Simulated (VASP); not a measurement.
A run of VASP 6.6.1:

The input POSCAR:

```
Ir
1.0
    2.7292418089      0.0000000000      0.0000000000
   -1.3646209045      2.3635927396      0.0000000000
    0.0000000000      0.0000000000      4.4221711027
Ir
2
Direct
    0.6666666667      0.3333333333      0.7500000000
    0.3333333333      0.6666666667      0.2500000000
```

INCAR.step1

```
SYSTEM = Ir
  ALGO = Normal
  EDIFF = 1E-5
  ENCUT = 620
  GGA = PE
  GGA_COMPAT = .FALSE.
  ISMEAR = 0
  LASPH = .TRUE.
  LCHARG = .FALSE.
  LREAL = .FALSE.
  LWAVE = .TRUE.
  NBANDS = 24
  NELM = 120
  PREC = Accurate
  SIGMA = 0.1
```

File INCAR.step2:

```
SYSTEM = Ir
  ALGO = Normal
  EDIFF = 1E-6
  ENCUT = 620
  GGA_COMPAT = .FALSE.
  ISIF = 2
  ISMEAR = 0
  ISTART = 1
  LASPH = .TRUE.
  LCHARG = .FALSE.
  LMIXTAU = .TRUE.
  LREAL = .FALSE.
  LWAVE = .FALSE.
  METAGGA = R2SCAN
  NBANDS = 24
  NELM = 120
  PREC = Accurate
  SIGMA = 0.1
```

The input KPOINTS:

```
k-points
0
G
  18 18 10
  0 0 0
```

Potentials or basis: VASP PAW PBE potentials, release 64 (Ir_sv_GW).

Command:

```console
$ cat potpaw_PBE.64/Ir_sv_GW/POTCAR > POTCAR
$ cp INCAR.step1 INCAR
$ mpirun -np 1 vasp_std > vasp.out
$ cp INCAR.step2 INCAR
$ mpirun -np 1 vasp_std > vasp.out
```

Hardware: 1 thread of Intel(R) Xeon(R) Platinum 8259CL CPU @ 2.50GHz (Skylake/Cascade Lake), with other jobs on the host.

Task: Estimate the wall time of this run.

Result: Run time: 7.9 min on 1 thread of Intel(R) Xeon(R) Platinum 8259CL CPU @ 2.50GHz (Skylake/Cascade Lake), on a shared host, peak memory 0.3 GiB. Counts: k points 222.
